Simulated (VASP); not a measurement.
Wanted: the native input for a VASP 6.6.1 run.

* Task: single point
* Functional: PBE
* Potentials or basis: VASP PAW PBE potentials, release 64 (Ru_pv, Se)
* Cutoff: 500 eV
* k mesh: 6 × 6 × 6
* Occupations: gaussian, width 0.05 eV
* Spin: no spin polarisation
* Dipole correction: no
* Further INCAR settings: ALGO = Normal; EDIFF = 1e-06; NBANDS = 17

The structure of RuSe lies in POSCAR:

```
RuSe
1.0
    0.0000000000      2.8872132262      2.8872132262
    2.8872132262      0.0000000000      2.8872132262
    2.8872132262      2.8872132262      0.0000000000
Ru Se
1 1
Direct
    0.0000000000      0.0000000000      0.0000000000
    0.2500000000      0.2500000000      0.2500000000
```

The input as run:

INCAR

```
SYSTEM = RuSe
PREC = Accurate ; ENCUT = 500
EDIFF = 1E-6 ; ISMEAR = 0
SIGMA = 0.05 ; LREAL = .False.
LASPH = .True. ; NELM = 120
ALGO = Normal ; ISIF = 2
LWAVE = .False. ; LCHARG = .False.
GGA = PE ; NBANDS = 17
GGA_COMPAT = .False.
```

KPOINTS

```
Automatic mesh
0
Gamma
  6 6 6
  0 0 0
```

Potentials or basis: VASP PAW PBE potentials, release 64 (Ru_pv, Se).

The run is started by

```bash
$ cat potpaw_PBE.64/Ru_pv/POTCAR potpaw_PBE.64/Se/POTCAR > POTCAR
$ mpirun -np 1 vasp_std > vasp.out
```

It gave:

| Item | Value |
| --- | --- |
| Pressure | -11.7 GPa |
| Band gap on the k mesh | zero (bands 10 and 11 overlap by 1.91 eV) |

Caveat: the cell stands under tension.

Wall time 14 s on 1 thread of Intel(R) Xeon(R) Processor (Emerald Rapids), on a shared host, peak memory 0.17 GiB.
